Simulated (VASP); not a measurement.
# Sn8O15 (a cell with a defect) in VASP: further runs, part 2 of 2

VASP 6.6.1. The steps go on from the part before.

## Step 3: Single point, PBE

INCAR reads:

```
  PREC = Accurate
  ENCUT = 520
  EDIFF = 1E-6
  ISMEAR = -1
  SIGMA = 0.01
  LREAL = False
  LASPH = True
  NELM = 120
  ALGO = Normal
  ISIF = 2
  LWAVE = False
  LCHARG = True
  GGA = PE
  LELF = True
  LVHAR = True
  NBANDS = 118
  GGA_COMPAT = False
```

KPOINTS reads:

```
regular mesh
0
Gamma
  1 1 1
```

POSCAR reads:

```
Sn8O15
1.0
    4.8274600300      4.8274600300      0.0000000000
   -4.8274600300      4.8274600300      0.0000000000
    0.0000000000      0.0000000000      6.4759066800
Sn O
8 15
Direct
   -0.0022740737      0.5006409136      0.2409631697
    0.4944953423      0.0006818285      0.2499767338
   -0.0083579149      0.0006644281     -0.0000809153
    0.4984776642      0.5006699144     -0.0000874009
   -0.0022287083      0.5006421565      0.7589232277
    0.4944677916      0.0006822428      0.7498602497
   -0.0063104614      0.0006430918      0.4999170247
    0.4744365538      0.5007021260      0.4999071420
   -0.0106797363      0.8034330633      0.2526175995
    0.5038156681      0.3086598316      0.2529651956
   -0.0109288321      0.1978646108      0.2526267102
    0.5036092448      0.6927144874      0.2529097593
    0.2969921017      0.0007905814     -0.0000738121
    0.8029664618      0.5007839495     -0.0000824595
    0.1937140845      0.5005085459     -0.0000528111
    0.6875862212      0.0006585244     -0.0000860111
   -0.0106388245      0.8034327526      0.7472184574
    0.5037433733      0.3086579673      0.7468656111
   -0.0108988991      0.1978684430      0.7472062584
    0.5035612900      0.6927176982      0.7469110102
    0.2996911401      0.0008184428      0.4999052889
    1.1718911114      0.5006101521      0.4999352461
    0.6880310721      0.0004473367      0.4999290694
```

Potentials or basis: VASP PAW PBE potentials, release 64 (Sn_d, O).

Launch:

```console
> cat potpaw_PBE.64/Sn_d/POTCAR potpaw_PBE.64/O/POTCAR > POTCAR
> mpirun -np 1 vasp_gam > vasp.out
```

OUTCAR:

```text
PREC = Accurate
   ENCUT = 520
   EDIFF = 1E-6
   ISMEAR = -1
   LREAL = False
   LASPH = True
   NELM = 120
   ISIF = 2
   GGA = PE

 ion  position               nearest neighbor table
   1  0.998  0.501  0.241-  14 2.05  15 2.06  22 2.06  11 2.07   9 2.07   5 3.12   5 3.35   8 3.66
                             4 3.75   3 3.75   3 3.75   4 3.76
   2  0.494  0.001  0.250-  16 2.09  23 2.09  21 2.09  12 2.10  10 2.10  13 2.11   6 3.24   6 3.24

   3  0.992  0.001  1.000-  16 2.08  13 2.08  11 2.12  19 2.12   9 2.12  17 2.12   7 3.24   7 3.24
                             5 3.75   1 3.75   5 3.75   1 3.75
   4  0.498  0.501  1.000-  14 2.08  15 2.08  12 2.10  20 2.10  18 2.10  10 2.10   8 3.24   8 3.24
                             1 3.75   5 3.75   5 3.76   1 3.76
   5  0.998  0.501  0.759-  14 2.05  15 2.06  22 2.06  19 2.07  17 2.07   1 3.12   1 3.35   8 3.66
                             4 3.75   3 3.75   3 3.75   4 3.76
   6  0.494  0.001  0.750-  16 2.09  23 2.09  21 2.09  20 2.10  18 2.10  13 2.11   2 3.24   2 3.24
[... 6 lines left out ...]
  10  0.504  0.309  0.253-   8 2.08   4 2.10   2 2.10
  11  0.989  0.198  0.253-   1 2.07   7 2.09   3 2.12
  12  0.504  0.693  0.253-   8 2.08   4 2.10   2 2.10
  13  0.297  0.001  1.000-   3 2.08   6 2.11   2 2.11
  14  0.803  0.501  1.000-   5 2.05   1 2.05   4 2.08
  15  0.194  0.501  1.000-   5 2.06   1 2.06   4 2.08
  16  0.688  0.001  1.000-   3 2.08   2 2.09   6 2.09
  17  0.989  0.803  0.747-   5 2.07   7 2.09   3 2.12
  18  0.504  0.309  0.747-   8 2.08   4 2.10   6 2.10
  19  0.989  0.198  0.747-   5 2.07   7 2.09   3 2.12
  20  0.504  0.693  0.747-   8 2.08   4 2.10   6 2.10
  21  0.300  0.001  0.500-   7 2.09   2 2.09   6 2.09
  22  0.172  0.501  0.500-   5 2.06   1 2.06   8 2.07
  23  0.688  0.000  0.500-   7 2.09   2 2.09   6 2.09

  LATTYP: Found a simple tetragonal cell.
 ALAT       =     6.8270594462
 C/A-ratio  =     0.9485645659

  Lattice vectors:

 A1 = (   4.8274600300,   4.8274600300,   0.0000000000)
 A2 = (  -4.8274600300,   4.8274600300,   0.0000000000)
 A3 = (   0.0000000000,   0.0000000000,   6.4759066800)

Analysis of symmetry for initial positions (statically):
=====================================================================
 Subroutine PRICEL returns:
 Original cell was already a primitive cell.
[... 168 lines left out ...]
   IVDW    =     0    specifies the selected vdW correction
   LEPSILON=     F    determine dielectric tensor
   LRPA    =     F    only Hartree local field effects (RPA)
 non-spin polarized calculation
  energy-cutoff  :      520.00
  volume of cell :      301.83
 maximum number of plane-waves:      4061
 NGX is ok and might be reduce to    50
   NGX = 25   NGY = 25   NGZ = 25

 number of electron     202.0000040 magnetization

 Free energy of the ion-electron system (eV)
  ---------------------------------------------------
  ext. energy  EPLUGINS =         0.00000000
  ---------------------------------------------------
  free energy    TOTEN  =      -140.13587722 eV

  energy without entropy =     -140.13587722  energy(sigma->0) =     -140.13587722

 E-fermi :   5.6581     XC(G=0): -10.8134

 val. band max:        5.4122424770   @ k =   0.0000   0.0000   0.0000
 cond. band min:       8.2767760213   @ k =   0.0000   0.0000   0.0000
 fundamental gap:      2.8645335443
 Fermi energy:         5.6580805541

 k-point     1 :       0.0000    0.0000    0.0000
  band No.  band energies     occupation
      1     -15.8499      2.00000
      2     -15.5423      2.00000
      3     -15.4833      2.00000
      4     -15.4170      2.00000
      5     -15.1831      2.00000
      6     -15.1445      2.00000
[... 105 lines left out ...]
    112      12.3048      0.00000
    113      12.4624      0.00000
 [bands above 113 left out]

------------------------ aborting loop because EDIFF is reached ----------------------------------------

  FORCE on cell =-STRESS in cart. coord.  units (eV):
  Direction    XX          YY          ZZ          XY          YZ          ZX
  --------------------------------------------------------------------------------------
  -------------------------------------------------------------------------------------
  Total        9.6925456      9.7051578     13.5794002      0.4601411      0.0002716     -0.0001336
  in kB       51.4494200     51.5163675     72.0814008      2.4424951      0.0014418     -0.0007094
  external PRESSURE =      58.3490628 kB  Pullay stress =       0.0000000 kB

 VOLUME and BASIS-vectors are now :
 -----------------------------------------------------------------------------
  energy-cutoff  :      520.00
  volume of cell :      301.83
      direct lattice vectors                 reciprocal lattice vectors
     4.827460030  4.827460030  0.000000000     0.103574136  0.103574136  0.000000000
    -4.827460030  4.827460030  0.000000000    -0.103574136  0.103574136  0.000000000
     0.000000000  0.000000000  6.475906680     0.000000000  0.000000000  0.154418532

 POSITION                                       TOTAL-FORCE (eV/Angst)
 -----------------------------------------------------------------------------------
      2.39966      7.23331      1.56046        -0.015684     -0.015204      0.029697
      2.38387      2.39045      1.61883         0.000199      0.001253     -0.001840
      4.78391      4.79032      6.47538         0.000537     -0.000560     -0.000405
     -0.01058      4.82334      6.47534        -0.004091     -0.005815     -0.000142
      2.39987      7.23353      4.91472        -0.016059     -0.015644     -0.030681
      2.38373      2.39032      4.85603         0.000546      0.001637      0.001823
[... 15 lines left out ...]
     -1.58688      3.24647      3.23753         0.003894      0.003955     -0.001355
      3.31928      3.32360      3.23749         0.011112      0.012241     -0.000021
 -----------------------------------------------------------------------------------
    total drift:                                0.000417     -0.002081      0.000227

  FREE ENERGIE OF THE ION-ELECTRON SYSTEM (eV)
  ---------------------------------------------------
  free  energy   TOTEN  =      -140.1358772188 eV

  energy  without entropy=     -140.1358772188  energy(sigma->0) =     -140.13587722
```

stdout:

```text
POSCAR found type information on POSCAR SnO
 POSCAR found :  2 types and      23 ions
 scaLAPACK will be used
 -----------------------------------------------------------------------------
|                                                                             |
|                                                                             |
|     You have a (more or less) 'large supercell' and for larger cells it     |
|     might be more efficient to use real-space projection operators.         |
|     Therefore, try LREAL= Auto in the INCAR file.                           |
|     Mind: For very accurate calculation, you might also keep the            |
|     reciprocal projection scheme (i.e. LREAL=.FALSE.).                      |
|                                                                             |
 -----------------------------------------------------------------------------

 LDA part: xc-table for (Slater+PW92), standard interpolation
 POSCAR, INCAR and KPOINTS ok, starting setup
 FFT: planning ... GRIDC
 FFT: planning ... GRID_SOFT
 FFT: planning ... GRID
 WAVECAR not read
 entering main loop
```

It took 61 s on 1 thread of Intel Xeon 8481C, shared host; peak memory 0.32 GiB.

What came out:

* Free energy: -140.1359 eV
* Pressure: 5.8 GPa
* Largest force: 0.038 eV/Å

Forces on the atoms (eV/Å):
```
Sn  -0.016 -0.015  0.030
Sn   0.000  0.001 -0.002
Sn   0.001 -0.001  0.000
Sn  -0.004 -0.006  0.000
Sn  -0.016 -0.016 -0.031
Sn   0.001  0.002  0.002
Sn  -0.002 -0.001  0.000
Sn   0.020  0.019  0.001
O    0.003 -0.004  0.001
O    0.021 -0.014 -0.002
O   -0.004  0.005  0.002
O   -0.014  0.020  0.000
O   -0.008 -0.009  0.000
O   -0.024 -0.025  0.000
O    0.025  0.026  0.001
O    0.009  0.008 -0.001
O    0.003 -0.005  0.000
O    0.021 -0.013  0.002
O   -0.004  0.004 -0.001
O   -0.014  0.021  0.001
O   -0.012 -0.013  0.000
O    0.004  0.004 -0.001
O    0.011  0.012  0.000
```

Caveat: the k points lie up to 0.97 Å⁻¹ apart, too coarse for converged energies, forces and pressures; spin-orbit coupling is left out, which moves the levels of the heavy elements.
